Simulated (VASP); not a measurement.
Crystal: FeCo.

```
Fe Co
1.0
     2.66240    0.00000    0.00000
     0.00000    2.66240    0.00000
     0.00000    0.00000    2.66240
Fe Co
1 1
Cartesian
  1.3312 1.3312 1.3312
  0.0000 0.0000 0.0000
```

Base run:

```yaml
Program: VASP 6.6.1
Functional: PBE
Potentials_or_basis: VASP PAW PBE potentials, release 64 (Fe, Co)
Cutoff: 600 eV
k_mesh: 18 × 18 × 18
Occupations: gaussian, width 0.15 eV
Spin: collinear spin, ferromagnetic start
Starting_moments: "[3.0, 2.2] μB"
Fixed_moment: 5.2 μB
```

Its results: pressure 77.1 GPa; site moments Fe +3.04; Co +2.07 μB.

Question: After a change of settings the same cell gave: pressure 49.2 GPa; site moments Fe +1.92; Co +1.30 μB. Which change was it?
A. fixed moment from 5.2 μB to 2.6 μB; moments at the start from [3.0, 2.2] to [1.5, 1.1]
B. fixed moment from 5.2 μB to 1.3 μB; moments at the start from [3.0, 2.2] to [0.75, 0.55]
C. fixed moment from 5.2 μB to 3.25 μB; moments at the start from [3.0, 2.2] to [1.88, 1.38]

Answer: C.

Caveats: the cell stands under pressure; the total moment is fixed, so each spin has its own Fermi level and the state may be an excited one.

Cost: 4 timed runs behind this (PBE single point; inputs of 2 atoms) took 3 to 4.4 min of wall time each, on one MPI rank of Intel Xeon 8259CL. Launch command: `mpirun -np 1 vasp_std > vasp.out`. The hosts were shared with other jobs, which can slow a run.
